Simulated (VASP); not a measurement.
Cs7Pb8Cl24 (a cell with a defect): single point with PBEsol

System: Cs7Pb8Cl24 (a cell with a defect).

```
Cs Pb Cl
1.0
    11.23434    0.00000    0.00000
     0.00000   11.23434    0.00000
     0.00000    0.00000   11.23434
Cs Pb Cl
7 8 24
Direct
  0.00356 0.99959 0.98235
  0.00803 0.00075 0.48383
  0.00575 0.49967 0.01637
  0.99569 0.50501 0.48639
  0.49454 0.00130 0.00539
  0.49742 0.99945 0.56369
  0.55653 0.49974 0.99929
  0.25151 0.25045 0.25040
  0.24601 0.25195 0.75142
  0.25148 0.75160 0.24876
  0.24601 0.74807 0.75065
  0.74894 0.24684 0.24983
  0.75258 0.24796 0.74835
  0.74875 0.75446 0.24832
  0.75203 0.75130 0.74774
  0.20292 0.26030 0.00095
  0.26631 0.20347 0.50157
  0.20190 0.73977 0.00024
  0.26509 0.79577 0.50078
  0.78833 0.27589 0.99872
  0.73298 0.19729 0.49950
  0.78843 0.72390 0.99845
  0.73353 0.80031 0.49907
  0.99967 0.24787 0.28539
  0.00007 0.20298 0.72536
  0.99933 0.75541 0.28287
  0.99976 0.79449 0.72300
  0.50069 0.25381 0.19368
  0.50039 0.25662 0.79196
  0.50031 0.74747 0.19257
  0.50021 0.74200 0.79108
  0.23894 0.00108 0.21200
  0.27119 0.99977 0.78612
  0.21949 0.50115 0.26155
  0.18921 0.50001 0.73615
  0.76056 0.00111 0.19674
  0.72585 0.99982 0.79290
  0.76924 0.50099 0.25501
  0.79000 0.49990 0.73597
```

```json
{
 "Program": "VASP 6.6.1",
 "Task": "single point",
 "Functional": "PBEsol",
 "Potentials or basis": "VASP PAW PBE potentials, release 64 (Cs_sv, Pb_d, Cl)",
 "Cutoff": "520 eV",
 "k mesh": "1 × 1 × 1, shifted",
 "Occupations": "fermi-dirac, width 0.05 eV",
 "Spin": "no spin polarisation"
}
```

```
Largest force : 0.019 eV/Å
```

Forces on the atoms (eV/Å):
```
Cs   0.001  0.000  0.005
Cs  -0.002 -0.002 -0.008
Cs   0.002  0.002 -0.003
Cs   0.000  0.001  0.003
Cs  -0.003 -0.002  0.007
Cs  -0.004 -0.002 -0.001
Cs  -0.005  0.002  0.001
Pb  -0.006 -0.006 -0.013
Pb   0.003  0.001  0.002
Pb  -0.007 -0.001  0.004
Pb   0.003 -0.008  0.007
Pb   0.001  0.002 -0.007
Pb  -0.003  0.013  0.008
Pb  -0.003  0.003  0.004
Pb  -0.001 -0.016  0.009
Cl   0.004  0.000 -0.002
Cl   0.003  0.000  0.007
Cl   0.006  0.004 -0.011
Cl   0.002  0.001  0.007
Cl  -0.004 -0.003  0.007
Cl   0.001 -0.001  0.003
Cl  -0.001  0.006 -0.006
Cl   0.000  0.004  0.002
Cl   0.003  0.006  0.000
Cl  -0.003  0.004  0.000
Cl   0.006 -0.003  0.001
Cl  -0.001  0.002 -0.001
Cl  -0.002  0.002  0.002
Cl   0.006  0.002 -0.003
Cl   0.002  0.000 -0.002
Cl   0.004  0.004 -0.001
Cl   0.006  0.002  0.001
Cl  -0.002  0.004 -0.016
Cl  -0.003 -0.002  0.001
Cl   0.005 -0.005  0.002
Cl  -0.005 -0.006  0.000
Cl   0.000 -0.003 -0.008
Cl   0.001 -0.002  0.002
Cl  -0.002 -0.003 -0.001
```

Levels at points of the mesh, in eV from the Fermi level:
| k point | band 169 | band 170 | band 171 | band 172 | band 173 | band 174 | band 175 | band 176 |
| --- | --- | --- | --- | --- | --- | --- | --- | --- |
| (0.25, 0.25, 0.25) | -1.72 | -1.68 | -1.65 | -1.28 | 2.15 | 2.18 | 2.26 | 2.43 |

Run time: 72 min on 1 thread of Intel Xeon 8259CL, on a shared host, peak memory 1.5 GiB.

Caveat: the cell carries a net charge on a neutralising background, which shifts energy and pressure; the cell is charged against a uniform background, so pressure and absolute levels hang on convention; the PAW data sets were made with another functional, which shifts forces and pressure a little; spin-orbit coupling is left out, which moves the levels of the heavy elements.
